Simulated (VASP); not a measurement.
A run of VASP 6.6.1 is set up as follows.

INCAR

```
ALGO     = Normal         # electronic algorithm
EDIFF    = 1E-6           # SCF threshold, eV
ENCUT    = 600            # plane-wave cutoff, eV
GGA      = PE             # functional
GGA_COMPAT= False        
ISIF     = 2              # what is computed and relaxed
ISMEAR   = -1             # smearing method
LASPH    = True           # aspherical terms in the spheres
LCHARG   = False          # write CHGCAR
LREAL    = False          # projectors in reciprocal space
LWAVE    = False          # write WAVECAR
NBANDS   = 16             # bands
NELM     = 120            # most SCF steps
PREC     = Accurate       # precision mode
SIGMA    = 0.5            # smearing width, eV
```

The input KPOINTS:

```
k-points
0
Gamma
  13 13 13
```

Contents of POSCAR:

```
CoSi2
1.0
    0.0000000000      2.7002930018      2.7002930018
    2.7002930018      0.0000000000      2.7002930018
    2.7002930018      2.7002930018      0.0000000000
Co Si
1 2
Direct
    0.0000000000      0.0000000000      0.0000000000
    0.7500000000      0.7500000000      0.7500000000
    0.2500000000      0.2500000000      0.2500000000
```

Potentials or basis: VASP PAW PBE potentials, release 64 (Co, Si).

Run with:

```console
$ cat potpaw_PBE.64/Co/POTCAR potpaw_PBE.64/Si/POTCAR > POTCAR
$ mpirun -np 1 vasp_std > vasp.out
```

Q: Estimate the band gap on the k mesh.

A: Zero (an odd number of electrons rules out a gap without spin polarisation).

Q: Estimate the pressure.

A: -0.3 GPa.

Caveat: so wide a smearing shifts energies and pressures; the run has no spin polarisation. Spin polarisation is off, so any magnetic state and its effect on volume and gap are missing.

Run time: the PBE single point behind this (3 atoms in its input) took 65 s of wall time on one MPI rank of AMD EPYC 7R13 (Zen 3). The host was shared with other jobs, which can slow a run.
